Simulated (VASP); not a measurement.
# Al4B3Sb (R3) in VASP: single point with PBE

Aim: the single point of Al4B3Sb with PBE.

Program: VASP 6.6.1. These are calculated values, not measurements. Logs are shortened: lines on timing, memory, paths and dates and some standing lists are left out, and cuts for length are marked.

### Step 1. The cell of the first run

The typed cell holds 8 atoms: a = 4.976 Å, b = 4.976 Å, c = 4.976 Å, α = 89.57°, β = 89.57°, γ = 89.57°.

The cell was generated, and may not be a known phase.

### Step 2. Single point, PBE

Contents of INCAR:

```
SYSTEM = Al4B3Sb
PREC     = Accurate       ! precision mode
ENCUT    = 500            ! plane-wave cutoff, eV
EDIFF    = 1E-6           ! SCF threshold, eV
ISMEAR   = 0              ! smearing method
SIGMA    = 0.2            ! smearing width, eV
LREAL    = .False.        ! projectors in reciprocal space
LASPH    = .True.         ! aspherical terms in the spheres
NELM     = 120            ! most SCF steps
ALGO     = Normal         ! electronic algorithm
ISIF     = 2              ! what is computed and relaxed
LWAVE    = .False.        ! write WAVECAR
LCHARG   = .False.        ! write CHGCAR
GGA      = PE             ! functional
NBANDS   = 23             ! bands
GGA_COMPAT= .False.
```

Contents of KPOINTS:

```
Automatic mesh
0
Gamma
  4 4 4
  0 0 0
```

Contents of POSCAR:

```
Al4B3Sb
1.0
    3.5049429187      2.0235797376      2.8942879361
   -3.5049429187      2.0235797376      2.8942879361
    0.0000000000     -4.0471594752      2.8942879361
Al B Sb
4 3 1
Direct
    0.7204795871      0.7204795871      0.7204795871
    0.9728111946     -0.0277313440      0.3773191930
   -0.0277313440      0.3773191930      0.9728111946
    0.3773191930      0.9728111946     -0.0277313440
    0.1722812866      0.6888177590      0.6892123163
    0.6888177590      0.6892123163      0.1722812866
    0.6892123163      0.1722812866      0.6888177590
    0.4068099575      0.4068099575      0.4068099575
```

Potentials or basis: VASP PAW PBE potentials, release 64 (Al, B, Sb).

On the command line:

```
cat potpaw_PBE.64/Al/POTCAR potpaw_PBE.64/B/POTCAR potpaw_PBE.64/Sb/POTCAR > POTCAR
mpirun -np 1 vasp_std > vasp.out
```

OUTCAR:

```text
SYSTEM = Al4B3Sb
   PREC = Accurate
   ENCUT = 500
   EDIFF = 1E-6
   ISMEAR = 0
   LREAL = .False.
   LASPH = .True.
   NELM = 120
   ISIF = 2
   GGA = PE

 ion  position               nearest neighbor table
   1  0.720  0.720  0.720-   6 2.26   7 2.26   5 2.26   2 2.45   3 2.45   4 2.45   8 2.72   6 2.74
                             5 2.74   7 2.74
   2  0.973  0.972  0.377-   6 2.26   5 2.31   7 2.31   1 2.45   4 2.84   3 2.84   8 3.07   8 3.54
                             8 3.54
   3  0.972  0.377  0.973-   7 2.26   6 2.31   5 2.31   1 2.45   2 2.84   4 2.84   8 3.07   8 3.54
                             8 3.54
   4  0.377  0.973  0.972-   5 2.26   7 2.31   6 2.31   1 2.45   2 2.84   3 2.84   8 3.07   8 3.54
                             8 3.54
   5  0.172  0.689  0.689-   1 2.26   4 2.26   8 2.30   2 2.31   3 2.31   1 2.74
   6  0.689  0.689  0.172-   1 2.26   2 2.26   8 2.30   3 2.31   4 2.31   1 2.74
   7  0.689  0.172  0.689-   1 2.26   3 2.26   8 2.30   4 2.31   2 2.31   1 2.74
   8  0.407  0.407  0.407-   6 2.30   5 2.30   7 2.30   1 2.72   2 3.07   4 3.07   3 3.07   4 3.54
                             3 3.54   2 3.54   3 3.54   4 3.54   2 3.54

  LATTYP: Found a trigonal (rhomboedric) cell.
 ALAT       =     4.9755806169
 COS(alpha) =     0.0075597716

  Lattice vectors:

 A1 = (   3.5049429187,   2.0235797376,   2.8942879361)
 A2 = (  -3.5049429187,   2.0235797376,   2.8942879361)
 A3 = (   0.0000000000,  -4.0471594752,   2.8942879361)

Analysis of symmetry for initial positions (statically):
=====================================================================
 Subroutine PRICEL returns:
 Original cell was already a primitive cell.

 Routine SETGRP: Setting up the symmetry group for a
 trigonal (rhombohedral) supercell.

 Subroutine GETGRP returns: Found  3 space group operations
 (whereof  3 operations were pure point group operations)
 out of a pool of 12 trial point group operations.

The static configuration has the point symmetry C_3 .

Analysis of symmetry for dynamics (positions and initial velocities):
=====================================================================
 Subroutine PRICEL returns:
 Original cell was already a primitive cell.

 Routine SETGRP: Setting up the symmetry group for a
 trigonal (rhombohedral) supercell.

 Subroutine GETGRP returns: Found  3 space group operations
 (whereof  3 operations were pure point group operations)
 out of a pool of 12 trial point group operations.

The dynamic configuration has the point symmetry C_3 .

 Subroutine INISYM returns: Found  3 space group operations
 (whereof  3 operations are pure point group operations),
 and found     1 'primitive' translations

----------------------------------------------------------------------------------------

                                     Primitive cell

  volume of cell :     123.1670

  direct lattice vectors                    reciprocal lattice vectors
     3.504942919  2.023579738  2.894287936     0.142655676  0.082362293  0.115169375
    -3.504942919  2.023579738  2.894287936    -0.142655676  0.082362293  0.115169375
     0.000000000 -4.047159475  2.894287936     0.000000000 -0.164724585  0.115169375

  length of vectors
     4.975580617  4.975580617  4.975580617     0.200992970  0.200992970  0.200992970

  position of ions in fractional coordinates (direct lattice)
     0.720479587  0.720479587  0.720479587
     0.972811195  0.972268656  0.377319193
     0.972268656  0.377319193  0.972811195
     0.377319193  0.972811195  0.972268656
     0.172281287  0.688817759  0.689212316
     0.688817759  0.689212316  0.172281287
     0.689212316  0.172281287  0.688817759
     0.406809958  0.406809958  0.406809958

  ion indices of the primitive-cell ions
   primitive index   ion index
                 1           1
                 2           2
                 3           3
                 4           4
                 5           5
                 6           6
                 7           7
                 8           8

----------------------------------------------------------------------------------------

 KPOINTS: Automatic mesh

Automatic generation of k-mesh.
 Grid dimensions read from file:
 generate k-points for:    4    4    4

 Generating k-lattice:

  Cartesian coordinates                     Fractional coordinates (reciprocal lattice)
     0.035663919  0.020590573  0.028792344     0.250000000  0.000000000 -0.000000000
    -0.035663919  0.020590573  0.028792344     0.000000000  0.250000000 -0.000000000
     0.000000000 -0.041181146  0.028792344    -0.000000000 -0.000000000  0.250000000

  Length of vectors
     0.050248243  0.050248243  0.050248243

  Shift w.r.t. Gamma in fractional coordinates (k-lattice)
     0.000000000  0.000000000  0.000000000

 Subroutine IBZKPT returns following result:
 ===========================================

 Found     14 irreducible k-points:

 Following reciprocal coordinates:
            Coordinates               Weight
  0.000000  0.000000  0.000000      1.000000
  0.250000  0.000000 -0.000000      6.000000
  0.500000  0.000000 -0.000000      3.000000
  0.250000  0.250000 -0.000000      6.000000
  0.500000  0.250000  0.000000      6.000000
  0.500000  0.000000 -0.250000      6.000000
 -0.250000  0.250000  0.000000      6.000000
  0.500000  0.500000 -0.000000      3.000000
  0.250000  0.250000  0.250000      2.000000
  0.500000  0.250000  0.250000      6.000000
 -0.250000  0.250000  0.250000      6.000000
  0.500000  0.500000  0.250000      6.000000
 -0.250000  0.500000  0.250000      6.000000
  0.500000  0.500000  0.500000      1.000000
   k-points           NKPTS =     14   k-points in BZ     NKDIM =     14   number of bands    NBANDS=     23
   number of dos      NEDOS =    301   number of ions     NIONS =      8
   total plane-waves  NPLWV =  46656
   dimension x,y,z NGX =    36 NGY =   36 NGZ =   36
   dimension x,y,z NGXF=    72 NGYF=   72 NGZF=   72
   ions per type =               4   3   1
   NGX,Y,Z   is equivalent  to a cutoff of  12.03, 12.03, 12.03 a.u.
   NGXF,Y,Z  is equivalent  to a cutoff of  24.06, 24.06, 24.06 a.u.
 SYSTEM =  Al4B3Sb
   PREC   = accura    normal or accurate (medium, high low for compatibility)
   ISTART =      0    job   : 0-new  1-cont  2-samecut
   ICHARG =      2    charge: 1-file 2-atom 10-const
   ISPIN  =      1    spin polarized calculation?
   LNONCOLLINEAR =      F non collinear calculations
   LSORBIT =      F    spin-orbit coupling
   LASPH  =      T    aspherical Exc in radial PAW
   ENCUT  =  500.0 eV  36.75 Ry    6.06 a.u.   9.07  9.07  9.07*2*pi/ulx,y,z
   NELM   =    120;   NELMIN=  2; NELMDL= -5     # of ELM steps
   EDIFF  = 0.1E-05   stopping-criterion for ELM
   LREAL  =      F    real-space projection
   EDIFFG = 0.1E-04   stopping-criterion for IOM
   NSW    =      0    number of steps for IOM
   IBRION =     -1    ionic relax: 0-MD 1-quasi-New 2-CG
   NFREE  =      0    steps in history (QN), initial steepest desc. (CG)
   ISIF   =      2    stress and relaxation
   ISYM   =      2    0-nonsym 1-usesym 2-fastsym
   POTIM  = 0.5000    time-step for ionic-motion
   TEBEG  =    0.0;   TEEND  =   0.0 temperature during run
   PSTRESS=    0.0 pullay stress
   NELECT =      26.0000    total number of electrons
   NUPDOWN=      -1.0000    fix difference up-down
   EMIN   =  10.00;   EMAX   =-10.00  energy-range for DOS
   EFERMI =   0.00;   METHOD = LEGACY
   ISMEAR =     0;   SIGMA  =   0.20  broadening in eV -4-tet -1-fermi 0-gaus
   EFERMI_NEDOS =   21; number of points for ismear=-14 and -15
   IALGO  =     38    algorithm
   IMIX   =      4    mixing-type and parameters
     AMIX     =   0.40;   BMIX     =  1.00
     AMIX_MAG =   1.60;   BMIX_MAG =  1.00
  volume/ion in A,a.u.               =      15.40       103.90
  Fermi-wavevector in a.u.,A,eV,Ry     =   0.974768  1.842044 12.927880  0.950172
  Thomas-Fermi vector in A             =   2.105254
   LORBIT       =      0    0 simple, 1 ext, 2 COOP (PROOUT), +10 PAW based schemes
   GGA     = PE    functional components
   LHFCALC =     F    Hartree Fock is set to
   AEXX    =    0.0000 exact exchange contribution
   IVDW    =     0    specifies the selected vdW correction
   LEPSILON=     F    determine dielectric tensor
   LRPA    =     F    only Hartree local field effects (RPA)
 non-spin polarized calculation
 Gauss-broadening in eV      SIGMA  =   0.20
  energy-cutoff  :      500.00
  volume of cell :      123.17
 maximum number of plane-waves:      3144
   NGX = 19   NGY = 19   NGZ = 19

 number of electron      26.0000000 magnetization

 Free energy of the ion-electron system (eV)
  ---------------------------------------------------
  ext. energy  EPLUGINS =         0.00000000
  ---------------------------------------------------
  free energy    TOTEN  =       -34.75647050 eV

  energy without entropy =      -34.68756790  energy(sigma->0) =      -34.72201920

 E-fermi :   6.4917     XC(G=0): -10.1599

 val. band max:        6.4857566638   @ k =   0.5000   0.5000  -0.0000
 cond. band min:       6.4992794917   @ k =   0.5000   0.5000   0.5000
 fundamental gap:      0.0135228279
 Fermi energy:         6.4916818895

 k-point     1 :       0.0000    0.0000    0.0000
  band No.  band energies     occupation
      1      -5.5513      2.00000
      2      -1.3598      2.00000
      3      -0.0500      2.00000
      4      -0.0500      2.00000
      5       0.9003      2.00000
      6       1.2984      2.00000
[... 15 lines left out ...]
     22      10.3810      0.00000
     23      12.4807      0.00000

 k-point     2 :       0.2500    0.0000   -0.0000
  band No.  band energies     occupation
      1      -5.2775      2.00000
      2      -2.3186      2.00000
      3      -0.0925      2.00000
      4       0.1103      2.00000
      5       0.8883      2.00000
      6       1.5155      2.00000
[... 15 lines left out ...]
     22      11.4552      0.00000
     23      11.5081      0.00000

 k-point     3 :       0.5000    0.0000   -0.0000
  band No.  band energies     occupation
      1      -4.8342      2.00000
      2      -3.2681      2.00000
      3       0.1378      2.00000
      4       0.3079      2.00000
      5       1.2995      2.00000
      6       1.8167      2.00000
[... 15 lines left out ...]
     22      12.8467      0.00000
     23      13.3921      0.00000

 k-point     4 :       0.2500    0.2500   -0.0000
  band No.  band energies     occupation
      1      -5.0221      2.00000
      2      -2.3160      2.00000
      3      -1.3386      2.00000
      4       0.3005      2.00000
      5       1.0525      2.00000
      6       2.1782      2.00000
[... 15 lines left out ...]
     22      12.4824      0.00000
     23      12.6695      0.00000

 k-point     5 :       0.5000    0.2500    0.0000
  band No.  band energies     occupation
      1      -4.6116      2.00000
      2      -2.9811      2.00000
      3      -1.1837      2.00000
      4      -0.1531      2.00000
      5       1.5456      2.00000
      6       1.8997      2.00000
[... 174 lines left out ...]
 k-point    12 :       0.5000    0.5000    0.2500
  band No.  band energies     occupation
      1      -4.1429      2.00000
      2      -2.2283      2.00000
      3      -1.7050      2.00000
      4      -0.9476      2.00000
      5       0.3550      2.00000
      6       1.1497      2.00000
[... 15 lines left out ...]
     22      12.1825      0.00000
     23      12.5544      0.00000

 k-point    13 :      -0.2500    0.5000    0.2500
  band No.  band energies     occupation
      1      -4.4008      2.00000
      2      -2.7216      2.00000
      3      -1.3715      2.00000
      4      -0.0920      2.00000
      5       0.5140      2.00000
      6       0.8197      2.00000
[... 15 lines left out ...]
     22      12.5872      0.00000
     23      12.7976      0.00000

 k-point    14 :       0.5000    0.5000    0.5000
  band No.  band energies     occupation
      1      -3.9523      2.00000
      2      -1.4980      2.00000
      3      -1.3373      2.00000
      4      -1.3373      2.00000
      5      -0.0459      2.00000
      6       0.6684      2.00000
[... 15 lines left out ...]
     22      11.5268      0.00000
     23      12.2293      0.00000

------------------------ aborting loop because EDIFF is reached ----------------------------------------

  FORCE on cell =-STRESS in cart. coord.  units (eV):
  Direction    XX          YY          ZZ          XY          YZ          ZX
  --------------------------------------------------------------------------------------
  -------------------------------------------------------------------------------------
  Total        0.0997525      0.0997525      0.1079605     -0.0000000      0.0000000      0.0000000
  in kB        1.2975977      1.2975977      1.4043694     -0.0000000      0.0000000      0.0000000
  external PRESSURE =       1.3331883 kB  Pullay stress =       0.0000000 kB

 VOLUME and BASIS-vectors are now :
 -----------------------------------------------------------------------------
  energy-cutoff  :      500.00
  volume of cell :      123.17
      direct lattice vectors                 reciprocal lattice vectors
     3.504942919  2.023579738  2.894287936     0.142655676  0.082362293  0.115169375
    -3.504942919  2.023579738  2.894287936    -0.142655676  0.082362293  0.115169375
     0.000000000 -4.047159475  2.894287936     0.000000000 -0.164724585  0.115169375

 POSITION                                       TOTAL-FORCE (eV/Angst)
 -----------------------------------------------------------------------------------
      0.00000      0.00000      6.25583        -0.000000      0.000000     -0.006832
      0.00190      2.40895      6.72169        -0.002660     -0.004303     -0.017191
      2.08526     -1.20612      6.72169        -0.002397      0.004455     -0.017191
     -2.08717     -1.20283      6.72169         0.005057     -0.000152     -0.017191
     -1.81043     -1.04685      4.48705        -0.015240     -0.005654      0.021633
     -0.00138      2.09130      4.48705         0.002724      0.016025      0.021633
      1.81181     -1.04445      4.48705         0.012516     -0.010372      0.021633
      0.00000      0.00000      3.53228        -0.000000      0.000000     -0.006494
 -----------------------------------------------------------------------------------
    total drift:                               -0.000000      0.000000      0.000197

  FREE ENERGIE OF THE ION-ELECTRON SYSTEM (eV)
  ---------------------------------------------------
  free  energy   TOTEN  =       -34.7564704959 eV

  energy  without entropy=      -34.6875679027  energy(sigma->0) =      -34.72201920
```

Run time: 22 s. Hardware: 1 thread of Intel Xeon 8481C, shared host; peak memory 0.22 GiB.

Results:

* Free energy: -34.7565 eV
* Pressure: 0.1 GPa
* Largest force: 0.027 eV/Å
* Band gap on the k mesh: zero (bands 13 and 14 overlap by 1.20 eV)

Forces on the atoms (eV/Å):
```
Al   0.000  0.000 -0.007
Al  -0.003 -0.004 -0.017
Al  -0.002  0.004 -0.017
Al   0.005  0.000 -0.017
B   -0.015 -0.006  0.022
B    0.003  0.016  0.022
B    0.013 -0.010  0.022
Sb   0.000  0.000 -0.006
```

Caveat: spin-orbit coupling is left out, which moves the levels of the heavy elements.
